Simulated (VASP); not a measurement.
# Fe (I4/mmm) in VASP: a series of runs, part 2 of 2

VASP 6.6.1. The steps go on from the part before.

## Step 3: Single point, PBE, collinear spin, ferromagnetic start (biaxial strain in the a-b plane: +4.5 %)

The input, INCAR:

```
SYSTEM = Fe
  PREC = Accurate
  ENCUT = 520
  EDIFF = 1E-7
  ISMEAR = 0
  SIGMA = 0.1
  LREAL = .FALSE.
  LASPH = .TRUE.
  NELM = 150
  ALGO = Normal
  ISIF = 2
  LWAVE = .FALSE.
  LCHARG = .TRUE.
  ISPIN = 2
  MAGMOM = 2.44 2.44
  LORBIT = 11
  LMAXMIX = 4
  GGA = PE
  LELF = .TRUE.
  LVHAR = .TRUE.
  NBANDS = 19
```

The input, KPOINTS:

```
Automatic mesh
0
G
  14 14 14
  0 0 0
```

The input, POSCAR:

```
Fe
1.0
    2.9591122036      0.0000000000      0.0000000000
    0.0000000000      2.9591122036      0.0000000000
    0.0000000000      0.0000000000      2.7552307886
Fe
2
Direct
    0.0000000000      0.0000000000      0.0000000000
    0.5000000000      0.5000000000      0.5000000000
```

Potentials or basis: VASP PAW PBE potentials, release 64 (Fe).

Launch:

```
> cat potpaw_PBE.64/Fe/POTCAR > POTCAR
> mpirun -np 1 vasp_std > vasp.out
```

OUTCAR:

```text
SYSTEM = Fe
   PREC = Accurate
   ENCUT = 520
   EDIFF = 1E-7
   ISMEAR = 0
   LREAL = .FALSE.
   LASPH = .TRUE.
   NELM = 150
   ISIF = 2
   ISPIN = 2
   LORBIT = 11
   GGA = PE

 ion  position               nearest neighbor table
   1  0.000  0.000  0.000-   2 2.51   2 2.51   2 2.51   2 2.51   2 2.51   2 2.51   2 2.51   2 2.51

   2  0.500  0.500  0.500-   1 2.51   1 2.51   1 2.51   1 2.51   1 2.51   1 2.51   1 2.51   1 2.51

  LATTYP: Found a simple tetragonal cell.
 ALAT       =     2.9591122036
 C/A-ratio  =     0.9311004785

  Lattice vectors:

 A1 = (   2.9591122036,   0.0000000000,   0.0000000000)
 A2 = (   0.0000000000,   2.9591122036,   0.0000000000)
 A3 = (   0.0000000000,   0.0000000000,   2.7552307886)

Analysis of symmetry for initial positions (statically):
=====================================================================
 Subroutine PRICEL returns following result:

  LATTYP: Found a body centered tetragonal cell.
 ALAT       =     2.9591122036
 C/A-ratio  =     0.9311004785
[... 12 lines left out ...]
 Subroutine GETGRP returns: Found 16 space group operations
 (whereof 16 operations were pure point group operations)
 out of a pool of 16 trial point group operations.

The static configuration has the point symmetry D_4h.

Analysis of symmetry for dynamics (positions and initial velocities):
=====================================================================
 Subroutine PRICEL returns following result:

  LATTYP: Found a body centered tetragonal cell.
 ALAT       =     2.9591122036
 C/A-ratio  =     0.9311004785
[... 12 lines left out ...]
 Subroutine GETGRP returns: Found 16 space group operations
 (whereof 16 operations were pure point group operations)
 out of a pool of 16 trial point group operations.

The dynamic configuration has the point symmetry D_4h.

Analysis of structural, dynamic, and magnetic symmetry:
=====================================================================
 Subroutine PRICEL returns following result:

  LATTYP: Found a body centered tetragonal cell.
 ALAT       =     2.9591122036
 C/A-ratio  =     0.9311004785
[... 12 lines left out ...]
 Subroutine GETGRP returns: Found 16 space group operations
 (whereof 16 operations were pure point group operations)
 out of a pool of 16 trial point group operations.

The overall configuration has the point symmetry D_4h.

 Subroutine INISYM returns: Found 16 space group operations
 (whereof 16 operations are pure point group operations),
 and found     2 'primitive' translations

----------------------------------------------------------------------------------------

                                     Primitive cell

  volume of cell :      12.0629

  direct lattice vectors                    reciprocal lattice vectors
    -1.479556102 -1.479556102 -1.377615394     0.000000000 -0.337939196 -0.362946002
     1.479556102  1.479556102 -1.377615394     0.337939196  0.000000000 -0.362946002
     1.479556102 -1.479556102  1.377615394     0.337939196 -0.337939196  0.000000000

  length of vectors
     2.505193943  2.505193943  2.505193943     0.495916022  0.495916022  0.477918195

  position of ions in fractional coordinates (direct lattice)
     0.000000000  0.000000000  0.000000000

  ion indices of the primitive-cell ions
   primitive index   ion index
                 1           1
[... 59 lines left out ...]
   ions per type =               2
   NGX,Y,Z   is equivalent  to a cutoff of  13.48, 13.48, 12.07 a.u.
   NGXF,Y,Z  is equivalent  to a cutoff of  26.97, 26.97, 24.14 a.u.
 SYSTEM =  Fe
   PREC   = accura    normal or accurate (medium, high low for compatibility)
   ISTART =      0    job   : 0-new  1-cont  2-samecut
   ICHARG =      2    charge: 1-file 2-atom 10-const
   ISPIN  =      2    spin polarized calculation?
   LNONCOLLINEAR =      F non collinear calculations
   LSORBIT =      F    spin-orbit coupling
   LASPH  =      T    aspherical Exc in radial PAW
   ENCUT  =  520.0 eV  38.22 Ry    6.18 a.u.   5.50  5.50  5.12*2*pi/ulx,y,z
   NELM   =    150;   NELMIN=  2; NELMDL= -5     # of ELM steps
   EDIFF  = 0.1E-06   stopping-criterion for ELM
   LREAL  =      F    real-space projection
   EDIFFG = 0.1E-05   stopping-criterion for IOM
   NSW    =      0    number of steps for IOM
   IBRION =     -1    ionic relax: 0-MD 1-quasi-New 2-CG
   NFREE  =      0    steps in history (QN), initial steepest desc. (CG)
   ISIF   =      2    stress and relaxation
   ISYM   =      2    0-nonsym 1-usesym 2-fastsym
   POTIM  = 0.5000    time-step for ionic-motion
   TEBEG  =    0.0;   TEEND  =   0.0 temperature during run
   PSTRESS=    0.0 pullay stress
   NELECT =      16.0000    total number of electrons
   NUPDOWN=      -1.0000    fix difference up-down
   EMIN   =  10.00;   EMAX   =-10.00  energy-range for DOS
   EFERMI =   0.00;   METHOD = LEGACY
   ISMEAR =     0;   SIGMA  =   0.10  broadening in eV -4-tet -1-fermi 0-gaus
   EFERMI_NEDOS =   21; number of points for ismear=-14 and -15
   IALGO  =     38    algorithm
   IMIX   =      4    mixing-type and parameters
     AMIX     =   0.40;   BMIX     =  1.00
     AMIX_MAG =   1.60;   BMIX_MAG =  1.00
  volume/ion in A,a.u.               =      12.06        81.40
  Fermi-wavevector in a.u.,A,eV,Ry     =   1.427648  2.697864 27.731115  2.038179
  Thomas-Fermi vector in A             =   2.547795
   LORBIT       =     11    0 simple, 1 ext, 2 COOP (PROOUT), +10 PAW based schemes
   GGA     = PE    functional components
   LHFCALC =     F    Hartree Fock is set to
   AEXX    =    0.0000 exact exchange contribution
   IVDW    =     0    specifies the selected vdW correction
   LEPSILON=     F    determine dielectric tensor
   LRPA    =     F    only Hartree local field effects (RPA)
 spin polarized calculation
 Gauss-broadening in eV      SIGMA  =   0.10
  energy-cutoff  :      520.00
  volume of cell :       24.13
 maximum number of plane-waves:       664
 NGX is ok and might be reduce to    24

 number of electron      16.0000001 magnetization       4.6754688

 Free energy of the ion-electron system (eV)
  ---------------------------------------------------
  ext. energy  EPLUGINS =         0.00000000
  ---------------------------------------------------
  free energy    TOTEN  =       -16.41596295 eV

  energy without entropy =      -16.40436617  energy(sigma->0) =      -16.41016456

 E-fermi :   5.2086     XC(G=0): -12.7756

 val. band max:        5.2032854090   @ k =   0.2857   0.0714   0.0000
 cond. band min:       5.2086387071   @ k =   0.0714   0.0714   0.0714
 fundamental gap:      0.0053532981
 Fermi energy:         5.2085856007

 spin component 1

 k-point     1 :       0.0000    0.0000    0.0000
  band No.  band energies     occupation
      1      -2.8580      1.00000
      2       0.6415      1.00000
      3       0.7827      1.00000
      4       2.7865      1.00000
      5       3.1374      1.00000
      6       3.1374      1.00000
[... 517 lines left out ...]
     18      26.8521      0.00000
     19      26.9337      0.00000

 [... further k-points ...]

 spin component 2

 k-point     1 :       0.0000    0.0000    0.0000
  band No.  band energies     occupation
      1      -2.6967      1.00000
      2       2.5454      1.00000
      3       2.6773      1.00000
      4       4.7522      1.00000
      5       5.2836      0.14430
      6       5.2836      0.14424
[... 517 lines left out ...]
     18      27.3089      0.00000
     19      27.4436      0.00000

 [... further k-points ...]
[... 5 lines left out ...]
  --------------------------------------------------------------------------------------
  -------------------------------------------------------------------------------------
  Total       -1.6653558     -1.6653558     -0.4981157      0.0000000      0.0000000     -0.0000000
  in kB     -110.5953260   -110.5953260    -33.0795809      0.0000000      0.0000000     -0.0000000
  external PRESSURE =     -84.7567443 kB  Pullay stress =       0.0000000 kB

 VOLUME and BASIS-vectors are now :
 -----------------------------------------------------------------------------
  energy-cutoff  :      520.00
  volume of cell :       24.13
      direct lattice vectors                 reciprocal lattice vectors
     2.959112204  0.000000000  0.000000000     0.337939196  0.000000000  0.000000000
     0.000000000  2.959112204  0.000000000     0.000000000  0.337939196  0.000000000
     0.000000000  0.000000000  2.755230789     0.000000000  0.000000000  0.362946002

 POSITION                                       TOTAL-FORCE (eV/Angst)
 -----------------------------------------------------------------------------------
      0.00000      0.00000      0.00000         0.000000     -0.000000      0.000000
      1.47956      1.47956      1.37762        -0.000000      0.000000     -0.000000
 -----------------------------------------------------------------------------------
    total drift:                                0.000000      0.000000     -0.000000

  FREE ENERGIE OF THE ION-ELECTRON SYSTEM (eV)
  ---------------------------------------------------
  free  energy   TOTEN  =       -16.4159629539 eV

  energy  without entropy=      -16.4043661686  energy(sigma->0) =      -16.41016456

 total charge

# of ion       s       p       d       tot
------------------------------------------
    1        0.464   0.489   6.199   7.152
    2        0.464   0.489   6.199   7.152
--------------------------------------------------
tot          0.927   0.978  12.399  14.304

 magnetization (x)

# of ion       s       p       d       tot
------------------------------------------
    1       -0.014  -0.055   2.415   2.346
    2       -0.014  -0.055   2.415   2.346
--------------------------------------------------
tot         -0.029  -0.110   4.831   4.692
```

It took 5.1 min on 1 thread of Intel Xeon 8259CL, shared host; peak memory 0.29 GiB.

Results:

```
Free energy                                           : -16.4160 eV
Pressure                                              : -8.5 GPa
Net moment                                            : 4.68 μB per cell
Site moments                                          : Fe +2.35 μB
Valence electrons inside the program's atomic spheres : Fe 7.15
```

Stress tensor (GPa, compression positive):
```
-11.06   0.00   0.00
  0.00 -11.06   0.00
  0.00   0.00  -3.31
```

Levels at points of the mesh, in eV from the Fermi level:
Spin up:
```
           k point  band 7  band 8  band 9  band 10  band 11  band 12  band 13  band 14
(0.00, 0.00, 0.00)   -1.29   -0.94   -0.05    -0.05     0.10     8.66     8.66    11.39
(0.50, 0.00, 0.00)   -1.59   -1.59   -1.08    -1.08    -0.13    -0.13    15.29    15.29
(0.50, 0.50, 0.00)   -1.07   -1.07    0.18     0.18     0.20     0.20     6.35     6.35
(0.00, 0.00, 0.50)   -1.96   -1.96   -1.17    -1.17     0.64     0.64    16.08    16.08
(0.50, 0.00, 0.50)   -0.66   -0.66    0.25     0.25     0.77     0.77     7.11     7.11
(0.50, 0.50, 0.50)   -1.01   -1.01   -0.75    -0.75     7.96     7.96     8.40     8.40
```
Spin down:
```tsv
k point	band 4	band 5	band 6	band 7	band 8	band 9
(0.00, 0.00, 0.00)	-0.46	0.08	0.08	1.44	2.01	2.36
(0.50, 0.00, 0.00)	-0.58	0.07	0.07	0.53	0.53	1.19
(0.50, 0.50, 0.00)	-0.90	0.27	0.27	1.25	1.25	1.89
(0.00, 0.00, 0.50)	-0.33	0.05	0.05	0.05	0.05	0.95
(0.50, 0.00, 0.50)	-1.50	0.87	0.87	1.69	1.69	2.16
(0.50, 0.50, 0.50)	-1.59	-1.40	-1.40	1.96	1.96	2.11
```

Caveat: the cell differs from its parent crystal (biaxial strain in the a-b plane: +4.5 %); the stress differs along the axes, from -11 to -3 GPa.
